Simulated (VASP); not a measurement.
Input of a VASP 6.6.1 run:

File INCAR:

```
PREC = Accurate
ENCUT = 600
EDIFF = 1E-6
ISMEAR = 0
SIGMA = 0.1
LREAL = F
LASPH = T
NELM = 120
ALGO = Normal
ISIF = 2
LWAVE = F
LCHARG = F
GGA = PE
NBANDS = 110
GGA_COMPAT = F
```

Contents of KPOINTS:

```
Automatic mesh
0
Gamma
  2 4 4
```

Contents of POSCAR:

```
Zr7SiO16
1.0
   10.2494801201      0.0000000000      0.0000000000
    0.0000000000      5.1815485682      0.0000000000
   -0.8814259939      0.0000000000      5.2341712210
Si Zr O
1 7 16
Direct
    0.1380678900      0.4580646800      0.7079073300
    0.6380678900      0.4580646800      0.7079073300
    0.3619321100      0.9580646800      0.7920926700
    0.8619321100      0.9580646800      0.7920926700
    0.3619321100      0.5419353200      0.2920926700
    0.8619321100      0.5419353200      0.2920926700
    0.1380678900      0.0419353200      0.2079073300
    0.6380678900      0.0419353200      0.2079073300
    0.2239989100      0.7425259500      0.9785779900
    0.7239989100      0.7425259500      0.9785779900
    0.2760010900      0.2425259500      0.5214220100
    0.7760010900      0.2425259500      0.5214220100
    0.2760010900      0.2574740500      0.0214220100
    0.7760010900      0.2574740500      0.0214220100
    0.2239989100      0.7574740500      0.4785779900
    0.7239989100      0.7574740500      0.4785779900
    0.0341803900      0.3307588800      0.3462527800
    0.5341803900      0.3307588800      0.3462527800
    0.4658196100      0.8307588800      0.1537472200
    0.9658196100      0.8307588800      0.1537472200
    0.4658196100      0.6692411200      0.6537472200
    0.9658196100      0.6692411200      0.6537472200
    0.0341803900      0.1692411200      0.8462527800
    0.5341803900      0.1692411200      0.8462527800
```

Potentials or basis: VASP PAW PBE potentials, release 64 (Si, Zr_sv, O).

Launch:

```console
$ cat potpaw_PBE.64/Si/POTCAR potpaw_PBE.64/Zr_sv/POTCAR potpaw_PBE.64/O/POTCAR > POTCAR
$ mpirun -np 1 vasp_std > vasp.out
```

(1) What does it give for the pressure?

(2) What does it give for the band gap on the k mesh?

(3) What does it give for the largest force?

Results:

(1) 1.7 GPa.

(2) 1.80 eV.

(3) 3.058 eV/Å.

Caveat: forces of over 1 eV/Å act on the atoms, so gaps and moduli don't describe the material at rest.

The PBE single point behind this (24 atoms in its input) took 22 min (wall time) on one MPI rank of Intel Xeon 8259CL. The host was shared with other jobs, which can slow a run.
